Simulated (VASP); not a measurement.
# BP (Imm2) in VASP: further runs, part 2 of 2

VASP 6.6.1. The steps go on from the part before.

### Step 4. Single point, r2SCAN (strain +0.0025 x Voigt [0, 0, 0, 0, 1, 0])

The input, POSCAR:

```
BP
1.0
    0.0028362500      2.2690000000      2.2690000000
    2.2718362500      0.0000000000      2.2718362500
    2.2690000000      2.2690000000      0.0028362500
B P
1 1
Direct
    0.0000000000      0.0000000000      0.0000000000
    0.7500000000      0.7500000000      0.7500000000
```

The input, INCAR.step1:

```
SYSTEM = BP
ALGO = Normal ; EDIFF = 1E-4
ENCUT = 520 ; GGA = PE
ISMEAR = 0 ; LASPH = .True.
LCHARG = .False. ; LREAL = .False.
LWAVE = .True. ; NBANDS = 11
NELM = 80 ; PREC = Accurate
SIGMA = 0.05
```

The input, INCAR.step2:

```
SYSTEM = BP
ALGO = Normal ; EDIFF = 1E-6
ENCUT = 520 ; ISIF = 2
ISMEAR = 0 ; ISTART = 1
LASPH = .True. ; LCHARG = .False.
LMIXTAU = .True. ; LREAL = .False.
LWAVE = .False. ; METAGGA = R2SCAN
NBANDS = 11 ; NELM = 80
PREC = Accurate ; SIGMA = 0.05
```

The input, KPOINTS:

```
k-points
0
Gamma
  10 10 10
  0 0 0
```

Potentials or basis: VASP PAW PBE potentials, release 64 (B, P).

Started as:

```bash
cat potpaw_PBE.64/B/POTCAR potpaw_PBE.64/P/POTCAR > POTCAR
cp INCAR.step1 INCAR
mpirun -np 1 vasp_std > vasp.out
cp INCAR.step2 INCAR
mpirun -np 1 vasp_std > vasp.out
```

OUTCAR:

```text
SYSTEM = BP
   EDIFF = 1E-6
   ENCUT = 520
   ISIF = 2
   ISMEAR = 0
   ISTART = 1
   LASPH = .True.
   LREAL = .False.
   METAGGA = R2SCAN
   NELM = 80
   PREC = Accurate

 ion  position               nearest neighbor table
   1  0.000  0.000  0.000-   2 1.96   2 1.96   2 1.97   2 1.97
   2  0.750  0.750  0.750-   1 1.96   1 1.96   1 1.97   1 1.97

  LATTYP: Found a body centered orthorhombic cell.
 ALAT       =     3.2048395098
 B/A-ratio  =     1.0025031289
 C/A-ratio  =     1.4159835418

  Lattice vectors:

 A1 = (   0.0028362500,  -2.2690000000,   2.2690000000)
 A2 = (  -0.0028362500,  -2.2690000000,  -2.2690000000)
 A3 = (   2.2690000000,   2.2690000000,   0.0028362500)

Analysis of symmetry for initial positions (statically):
=====================================================================
 Subroutine PRICEL returns:
 Original cell was already a primitive cell.

 Routine SETGRP: Setting up the symmetry group for a
 body centered orthorhombic supercell.

 Subroutine GETGRP returns: Found  4 space group operations
 (whereof  4 operations were pure point group operations)
 out of a pool of  8 trial point group operations.

The static configuration has the point symmetry C_2v.

Analysis of symmetry for dynamics (positions and initial velocities):
=====================================================================
 Subroutine PRICEL returns:
 Original cell was already a primitive cell.

 Routine SETGRP: Setting up the symmetry group for a
 body centered orthorhombic supercell.

 Subroutine GETGRP returns: Found  4 space group operations
 (whereof  4 operations were pure point group operations)
 out of a pool of  8 trial point group operations.

The dynamic configuration has the point symmetry C_2v.

 Subroutine INISYM returns: Found  4 space group operations
 (whereof  4 operations are pure point group operations),
 and found     1 'primitive' translations

----------------------------------------------------------------------------------------

                                     Primitive cell

  volume of cell :      23.3632

  direct lattice vectors                    reciprocal lattice vectors
     0.002836250  2.269000000  2.269000000    -0.220637189  0.220361393  0.220637189
     2.271836250  0.000000000  2.271836250     0.220086285 -0.220361393  0.220086285
     2.269000000  2.269000000  0.002836250     0.220637189  0.220361393 -0.220637189

  length of vectors
     3.208851826  3.212861636  3.208851826     0.381995657  0.381359527  0.381995657

  position of ions in fractional coordinates (direct lattice)
     0.000000000  0.000000000  0.000000000
     0.750000000  0.750000000  0.750000000

  ion indices of the primitive-cell ions
   primitive index   ion index
                 1           1
                 2           2

----------------------------------------------------------------------------------------

 KPOINTS: k-points

Automatic generation of k-mesh.
 Grid dimensions read from file:
 generate k-points for:   10   10   10

 Generating k-lattice:

  Cartesian coordinates                     Fractional coordinates (reciprocal lattice)
    -0.022063719  0.022036139  0.022063719     0.100000000  0.000000000 -0.000000000
     0.022008628 -0.022036139  0.022008628     0.000000000  0.100000000  0.000000000
     0.022063719  0.022036139 -0.022063719    -0.000000000  0.000000000  0.100000000

  Length of vectors
     0.038199566  0.038135953  0.038199566

  Shift w.r.t. Gamma in fractional coordinates (k-lattice)
     0.000000000  0.000000000  0.000000000

 Subroutine IBZKPT returns following result:
 ===========================================

 Found    171 irreducible k-points:

 Following reciprocal coordinates:
            Coordinates               Weight
  0.000000  0.000000  0.000000      1.000000
  0.100000  0.000000 -0.000000      4.000000
  0.200000  0.000000 -0.000000      4.000000
  0.300000  0.000000  0.000000      4.000000
  0.400000  0.000000 -0.000000      4.000000
  0.500000  0.000000 -0.000000      2.000000
[... 16 lines left out ...]
 -0.400000  0.200000  0.000000      8.000000
 -0.300000  0.200000  0.000000      8.000000
 [... further k-points ...]
   k-points           NKPTS =    171   k-points in BZ     NKDIM =    171   number of bands    NBANDS=     11
   number of dos      NEDOS =    301   number of ions     NIONS =      2
   total plane-waves  NPLWV =  13824
   dimension x,y,z NGX =    24 NGY =   24 NGZ =   24
   dimension x,y,z NGXF=    48 NGYF=   48 NGZF=   48
   ions per type =               1   1
   NGX,Y,Z   is equivalent  to a cutoff of  12.43, 12.42, 12.43 a.u.
   NGXF,Y,Z  is equivalent  to a cutoff of  24.87, 24.84, 24.87 a.u.
 SYSTEM =  BP
   PREC   = accura    normal or accurate (medium, high low for compatibility)
   ISTART =      1    job   : 0-new  1-cont  2-samecut
   ICHARG =      0    charge: 1-file 2-atom 10-const
   ISPIN  =      1    spin polarized calculation?
   LNONCOLLINEAR =      F non collinear calculations
   LSORBIT =      F    spin-orbit coupling
   LASPH  =      T    aspherical Exc in radial PAW
   ENCUT  =  520.0 eV  38.22 Ry    6.18 a.u.   5.97  5.97  5.97*2*pi/ulx,y,z
   NELM   =     80;   NELMIN=  2; NELMDL=  0     # of ELM steps
   EDIFF  = 0.1E-05   stopping-criterion for ELM
   LREAL  =      F    real-space projection
   EDIFFG = 0.1E-04   stopping-criterion for IOM
   NSW    =      0    number of steps for IOM
   IBRION =     -1    ionic relax: 0-MD 1-quasi-New 2-CG
   NFREE  =      0    steps in history (QN), initial steepest desc. (CG)
   ISIF   =      2    stress and relaxation
   ISYM   =      2    0-nonsym 1-usesym 2-fastsym
   POTIM  = 0.5000    time-step for ionic-motion
   TEBEG  =    0.0;   TEEND  =   0.0 temperature during run
   PSTRESS=    0.0 pullay stress
   NELECT =       8.0000    total number of electrons
   NUPDOWN=      -1.0000    fix difference up-down
   EMIN   =  10.00;   EMAX   =-10.00  energy-range for DOS
   EFERMI =   0.00;   METHOD = LEGACY
   ISMEAR =     0;   SIGMA  =   0.05  broadening in eV -4-tet -1-fermi 0-gaus
   EFERMI_NEDOS =   21; number of points for ismear=-14 and -15
   IALGO  =     38    algorithm
   IMIX   =      4    mixing-type and parameters
     AMIX     =   0.40;   BMIX     =  1.00
     AMIX_MAG =   1.60;   BMIX_MAG =  1.00
  volume/ion in A,a.u.               =      11.68        78.83
  Fermi-wavevector in a.u.,A,eV,Ry     =   1.145321  2.164343 17.847581  1.311760
  Thomas-Fermi vector in A             =   2.282010
   LORBIT       =      0    0 simple, 1 ext, 2 COOP (PROOUT), +10 PAW based schemes
   METAGGA = R2SCAN    functional components
   LHFCALC =     F    Hartree Fock is set to
   AEXX    =    0.0000 exact exchange contribution
   IVDW    =     0    specifies the selected vdW correction
   LEPSILON=     F    determine dielectric tensor
   LRPA    =     F    only Hartree local field effects (RPA)
 non-spin polarized calculation
 Gauss-broadening in eV      SIGMA  =   0.05
  energy-cutoff  :      520.00
  volume of cell :       23.36
 maximum number of plane-waves:       638
   NGX = 11   NGY = 11   NGZ = 11

 number of electron       8.0000000 magnetization

 Free energy of the ion-electron system (eV)
  ---------------------------------------------------
  ext. energy  EPLUGINS =         0.00000000
  ---------------------------------------------------
  free energy    TOTEN  =       -17.31115935 eV

  energy without entropy =      -17.31115935  energy(sigma->0) =      -17.31115935

 E-fermi :   7.6498     XC(G=0): -11.5009

 val. band max:        7.3924202424   @ k =   0.0000   0.0000   0.0000
 cond. band min:       8.8351560751   @ k =   0.4000   0.0000   0.4000
 fundamental gap:      1.4427358327
 Fermi energy:         7.6497847869

 k-point     1 :       0.0000    0.0000    0.0000
  band No.  band energies     occupation
      1      -8.8704      2.00000
      2       7.3856      2.00000
      3       7.3889      2.00000
      4       7.3924      2.00000
      5      11.0027      0.00000
      6      11.0290      0.00000
      7      11.0560      0.00000
      8      15.3998      0.00000
      9      19.7938      0.00000
     10      20.0359      0.00000
     11      20.0360      0.00000
[... 309 lines left out ...]
 k-point    24 :      -0.3000    0.2000    0.0000
  band No.  band energies     occupation
      1      -5.8581      2.00000
      2       0.0347      2.00000
      3       2.4874      2.00000
      4       5.3534      2.00000
      5      11.6180      0.00000
      6      13.9412      0.00000
      7      14.7845      0.00000
      8      17.4542      0.00000
      9      18.3134      0.00000
     10      20.9093      0.00000
     11      25.3689      0.00000

 [... further k-points ...]
[... 5 lines left out ...]
  --------------------------------------------------------------------------------------
  -------------------------------------------------------------------------------------
  Total       -0.0977490     -0.0979372     -0.0977490      0.0000000      0.0000000     -0.0778863
  in kB       -6.7033198     -6.7162272     -6.7033198      0.0000000      0.0000000     -5.3411970
  external PRESSURE =      -6.7076223 kB  Pullay stress =       0.0000000 kB

 VOLUME and BASIS-vectors are now :
 -----------------------------------------------------------------------------
  energy-cutoff  :      520.00
  volume of cell :       23.36
      direct lattice vectors                 reciprocal lattice vectors
     0.002836250  2.269000000  2.269000000    -0.220637189  0.220361393  0.220637189
     2.271836250  0.000000000  2.271836250     0.220086285 -0.220361393  0.220086285
     2.269000000  2.269000000  0.002836250     0.220637189  0.220361393 -0.220637189

 POSITION                                       TOTAL-FORCE (eV/Angst)
 -----------------------------------------------------------------------------------
      0.00000      0.00000      0.00000        -0.000000     -0.016889     -0.000000
      3.40775      3.40350      3.40775         0.000000      0.016889      0.000000
 -----------------------------------------------------------------------------------
    total drift:                               -0.000000      0.000000     -0.000000

  FREE ENERGIE OF THE ION-ELECTRON SYSTEM (eV)
  ---------------------------------------------------
  free  energy   TOTEN  =       -17.3111593506 eV

  energy  without entropy=      -17.3111593506  energy(sigma->0) =      -17.31115935
```

It took 1.8 min on 1 thread of Intel Xeon Platinum 8175M at 2.50GHz (Skylake/Cascade Lake), shared host; peak memory 0.17 GiB.

Results:

* Free energy: -17.3112 eV
* Pressure: -0.7 GPa
* Largest force: 0.017 eV/Å
* Band gap on the k mesh: 1.44 eV (least direct gap 3.61 eV)

Forces on the atoms (eV/Å):
```
B    0.000 -0.017  0.000
P    0.000  0.017  0.000
```

Stress tensor (GPa, compression positive):
```
-0.67  0.00 -0.53
 0.00 -0.67  0.00
-0.53  0.00 -0.67
```

Levels at points of the mesh, in eV from the valence-band top:
```
           k point  band 1  band 2  band 3  band 4  band 5  band 6  band 7  band 8  band 9
(0.00, 0.00, 0.00)  -16.26   -0.01    0.00    0.00    3.61    3.64    3.66    8.01   12.40
(0.50, 0.00, 0.00)  -12.76   -9.50   -1.88   -1.88    4.12    5.01    5.04   10.91   15.47
(0.00, 0.50, 0.00)  -12.78   -9.50   -1.86   -1.86    4.15    5.02    5.05   10.93   15.45
(0.50, 0.50, 0.00)  -11.10   -9.13   -4.35   -4.35    1.54    1.91   13.06   13.06   16.40
(0.50, 0.00, 0.50)  -11.10   -9.13   -4.37   -4.33    1.53    1.91   13.05   13.07   16.40
```

Caveat: the cell differs from its parent crystal (strain +0.0025 x Voigt [0, 0, 0, 0, 1, 0]); the PAW data sets were made with another functional, which shifts forces and pressure a little.

### Step 5. The runs side by side

| cell | gap on the mesh (eV) | pressure (GPa) | largest force (eV/Å) |
| --- | --- | --- | --- |
| a = 3.209, b = 3.229 Å, angles 59.8, 59.6, 59.8°, 2 atoms | 1.42 | -0.6 | 0.08 |
| a = 3.209, b = 3.221 Å, angles 59.9, 59.8, 59.9°, 2 atoms | 1.43 | -0.7 | 0.05 |
| a = 3.209, b = 3.213 Å, angles 60.0°, 2 atoms | 1.44 | -0.7 | 0.02 |

Alike in all rows: task single point; level r2SCAN; potentials or basis VASP PAW PBE potentials, release 64 (B, P); no spin polarisation; k mesh 10 × 10 × 10; cutoff (eV) 520; smearing gaussian 0.05 eV.

Caveats: the PAW data sets were made with another functional, which shifts forces and pressure a little.

Absolute energies hang on the potentials; compare differences alone.
